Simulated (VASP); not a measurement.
# W3C in VASP: single point with PBE

Aim: the single point of W3C with PBE.

Program: VASP 6.6.1. These are calculated values, not measurements. Logs are shortened: lines on timing, memory, paths and dates and some standing lists are left out, and cuts for length are marked.

**1. The cell of the first run**

The cell holds a slab with vacuum, 4 atoms: a = 2.757 Å, b = 2.757 Å, c = 19.856 Å, α = 90.00°, β = 90.00°, γ = 109.47°.

**2. Single point, PBE**

The input, INCAR:

```
SYSTEM = W3C
PREC = Accurate
ENCUT = 520
EDIFF = 1E-6
ISMEAR = 0
SIGMA = 0.1
LREAL = .False.
LASPH = .True.
NELM = 60
ALGO = Normal
ISIF = 2
LWAVE = .False.
LCHARG = .False.
LDIPOL = .True.
IDIPOL = 3
DIPOL = 0.5 0.5 0.356
GGA = PE
NBANDS = 31
```

The input, KPOINTS:

```
regular mesh
0
Gamma
  10 10 1
  0 0 0
```

The input, POSCAR:

```
W3C
1.0
    2.7571643597      0.0000000000      0.0000000000
   -0.9190547866      2.5994794874      0.0000000000
    0.0000000000      0.0000000000     19.8562161029
W C
3 1
Direct
    0.5000000000      0.5000000000      0.2014482507
    0.0000000000      0.0000000000      0.3111437107
    0.5000000000      0.5000000000      0.4208362792
    0.5000000000      1.0000000000      0.4897828411
```

Potentials or basis: VASP PAW PBE potentials, release 64 (W_sv, C).

Started as:

```console
cat potpaw_PBE.64/W_sv/POTCAR potpaw_PBE.64/C/POTCAR > POTCAR
mpirun -np 1 vasp_std > vasp.out
```

OUTCAR:

```text
SYSTEM = W3C
   PREC = Accurate
   ENCUT = 520
   EDIFF = 1E-6
   ISMEAR = 0
   LREAL = .False.
   LASPH = .True.
   NELM = 60
   ISIF = 2
   GGA = PE

 ion  position               nearest neighbor table
   1  0.500  0.500  0.201-   2 2.70   2 2.70   2 3.13   2 3.13
   2  0.000  0.000  0.311-   3 2.70   3 2.70   1 2.70   1 2.70   3 3.13   3 3.13   1 3.13   1 3.13

   3  0.500  0.500  0.421-   4 1.94   4 1.94   2 2.70   2 2.70   2 3.13   2 3.13
   4  0.500  0.000  0.490-   3 1.94   3 1.94

  LATTYP: Found a base centered orthorhombic cell.
 ALAT       =     3.1836991705
 B/A-ratio  =     1.4142135624
 C/A-ratio  =     6.2368380427

  Lattice vectors:

 A1 = (   2.7571643597,   0.0000000000,   0.0000000000)
 A2 = (  -0.9190547866,   2.5994794874,   0.0000000000)
 A3 = (   0.0000000000,   0.0000000000,  19.8562161029)

Analysis of symmetry for initial positions (statically):
=====================================================================
 Subroutine PRICEL returns:
 Original cell was already a primitive cell.

 Routine SETGRP: Setting up the symmetry group for a
 base centered orthorhombic supercell.

 Subroutine GETGRP returns: Found  2 space group operations
 (whereof  2 operations were pure point group operations)
 out of a pool of  8 trial point group operations.

The static configuration has the point symmetry C_2 .

Analysis of symmetry for dynamics (positions and initial velocities):
=====================================================================
 Subroutine PRICEL returns:
 Original cell was already a primitive cell.

 Routine SETGRP: Setting up the symmetry group for a
 base centered orthorhombic supercell.

 Subroutine GETGRP returns: Found  2 space group operations
 (whereof  2 operations were pure point group operations)
 out of a pool of  8 trial point group operations.

The dynamic configuration has the point symmetry C_2 .

 Subroutine INISYM returns: Found  2 space group operations
 (whereof  2 operations are pure point group operations),
 and found     1 'primitive' translations

----------------------------------------------------------------------------------------

                                     Primitive cell

  volume of cell :     142.3133

  direct lattice vectors                    reciprocal lattice vectors
     2.757164360  0.000000000  0.000000000     0.362691472  0.128230800  0.000000000
[... 97 lines left out ...]
   ISYM   =      2    0-nonsym 1-usesym 2-fastsym
   POTIM  = 0.5000    time-step for ionic-motion
   TEBEG  =    0.0;   TEEND  =   0.0 temperature during run
   PSTRESS=    0.0 pullay stress
   NELECT =      46.0000    total number of electrons
   NUPDOWN=      -1.0000    fix difference up-down
   EMIN   =  10.00;   EMAX   =-10.00  energy-range for DOS
   EFERMI =   0.00;   METHOD = LEGACY
   ISMEAR =     0;   SIGMA  =   0.10  broadening in eV -4-tet -1-fermi 0-gaus
   EFERMI_NEDOS =   21; number of points for ismear=-14 and -15
   IALGO  =     38    algorithm
   IMIX   =      4    mixing-type and parameters
     AMIX     =   0.40;   BMIX     =  1.00
     AMIX_MAG =   1.60;   BMIX_MAG =  1.00
  volume/ion in A,a.u.               =      35.58       240.09
  Fermi-wavevector in a.u.,A,eV,Ry     =   1.123515  2.123136 17.174447  1.262286
  Thomas-Fermi vector in A             =   2.260182
   LORBIT       =      0    0 simple, 1 ext, 2 COOP (PROOUT), +10 PAW based schemes
   GGA     = PE    functional components
   LHFCALC =     F    Hartree Fock is set to
   AEXX    =    0.0000 exact exchange contribution
   IVDW    =     0    specifies the selected vdW correction
   LEPSILON=     F    determine dielectric tensor
   LRPA    =     F    only Hartree local field effects (RPA)
 non-spin polarized calculation
 Gauss-broadening in eV      SIGMA  =   0.10
  energy-cutoff  :      520.00
  volume of cell :      142.31
 maximum number of plane-waves:      3862
 NGX is ok and might be reduce to    24

 dipolmoment           0.000000      0.000000     -0.111741 electrons x Angstroem

 number of electron      45.9999998 magnetization

 dipolmoment           0.000000      0.000000      0.066463 electrons x Angstroem

 Free energy of the ion-electron system (eV)
  ---------------------------------------------------
  ext. energy  EPLUGINS =         0.00000000
  ---------------------------------------------------
  free energy    TOTEN  =       -42.91366648 eV

  energy without entropy =      -42.89484448  energy(sigma->0) =      -42.90425548

 E-fermi :   0.5891     XC(G=0):  -6.0733

 val. band max:        0.5885927382   @ k =   0.0000   0.4000   0.0000
 cond. band min:       0.5896151121   @ k =  -0.3000   0.3000   0.0000
 fundamental gap:      0.0010223739
 Fermi energy:         0.5890919275

 k-point     1 :       0.0000    0.0000    0.0000
  band No.  band energies     occupation
      1     -73.4939      2.00000
      2     -73.4024      2.00000
      3     -73.2109      2.00000
      4     -38.2308      2.00000
      5     -37.6883      2.00000
      6     -37.4731      2.00000
[... 805 lines left out ...]
     30       3.5951      0.00000
     31       4.2234      0.00000

 [... further k-points ...]

------------------------ aborting loop because EDIFF is reached ----------------------------------------

 vacuum level on the upper side and lower side of the slab       (xc-potential included)         0.651        -1.021

  FORCE on cell =-STRESS in cart. coord.  units (eV):
  Direction    XX          YY          ZZ          XY          YZ          ZX
  --------------------------------------------------------------------------------------
  -------------------------------------------------------------------------------------
  Total        1.9021481      5.3503622      3.7052733     -3.6113455      0.0000000      0.0000000
  in kB       21.4145701     60.2349047     41.7143314    -40.6568827      0.0000000      0.0000000
  external PRESSURE =      41.1212688 kB  Pullay stress =       0.0000000 kB

 VOLUME and BASIS-vectors are now :
 -----------------------------------------------------------------------------
  energy-cutoff  :      520.00
  volume of cell :      142.31
      direct lattice vectors                 reciprocal lattice vectors
     2.757164360  0.000000000  0.000000000     0.362691472  0.128230800  0.000000000
    -0.919054787  2.599479487  0.000000000     0.000000000  0.384692399  0.000000000
     0.000000000  0.000000000 19.856216103     0.000000000  0.000000000  0.050362063

 POSITION                                       TOTAL-FORCE (eV/Angst)
 -----------------------------------------------------------------------------------
      0.91905      1.29974      4.00000         0.000000      0.000000     -0.001271
      0.00000      0.00000      6.17814         0.000000      0.000000     -1.655015
      0.91905      1.29974      8.35622        -0.000000      0.000000      1.560471
      1.37858      0.00000      9.72523        -0.000000      0.000000      0.095815
 -----------------------------------------------------------------------------------
    total drift:                               -0.000000     -0.000000      0.000336

  FREE ENERGIE OF THE ION-ELECTRON SYSTEM (eV)
  ---------------------------------------------------
  free  energy   TOTEN  =       -42.9136664826 eV

  energy  without entropy=      -42.8948444787  energy(sigma->0) =      -42.90425548

 vacuum level on the upper side and lower side of the slab         6.987         5.264
```

OSZICAR:

```text
N       E                     dE             d eps       ncg     rms          rms(c)
DAV:   1     0.519044855685E+03    0.51904E+03   -0.28506E+04  3720   0.143E+03
DAV:   2    -0.255705723772E+02   -0.54462E+03   -0.53090E+03  3848   0.442E+02
DAV:   3    -0.464654221406E+02   -0.20895E+02   -0.20109E+02  4058   0.886E+01
[... 22 lines left out ...]
DAV:  26    -0.429136446369E+02   -0.14332E-04   -0.30348E-06  3094   0.165E-02    0.465E-03
DAV:  27    -0.429136521547E+02   -0.75179E-05   -0.50454E-07  2176   0.575E-03    0.459E-03
DAV:  28    -0.429136633427E+02   -0.11188E-04   -0.75901E-07  2582   0.515E-03    0.160E-03
DAV:  29    -0.429136656955E+02   -0.23528E-05   -0.15716E-07  2071   0.244E-03    0.709E-04
DAV:  30    -0.429136664826E+02   -0.78711E-06   -0.95861E-08  1948   0.246E-03
   1 F= -.42913666E+02 E0= -.42904255E+02  d E =-.188220E-01
```

Run time: 8.6 min. Hardware: 1 thread of Intel Xeon 6975P-C (Granite Rapids), shared host; peak memory 0.38 GiB.

What came out:

```
Free energy            : -42.9137 eV
Largest force          : 1.655 eV/Å
Band gap on the k mesh : zero (bands 23 and 24 overlap by 1.36 eV)
```

Forces in eV/Å, atoms in the order of the input:
```
W    0.000  0.000 -0.001
W    0.000  0.000 -1.655
W    0.000  0.000  1.560
C    0.000  0.000  0.096
```

Caveat: spin-orbit coupling is left out, which moves the levels of the heavy elements.
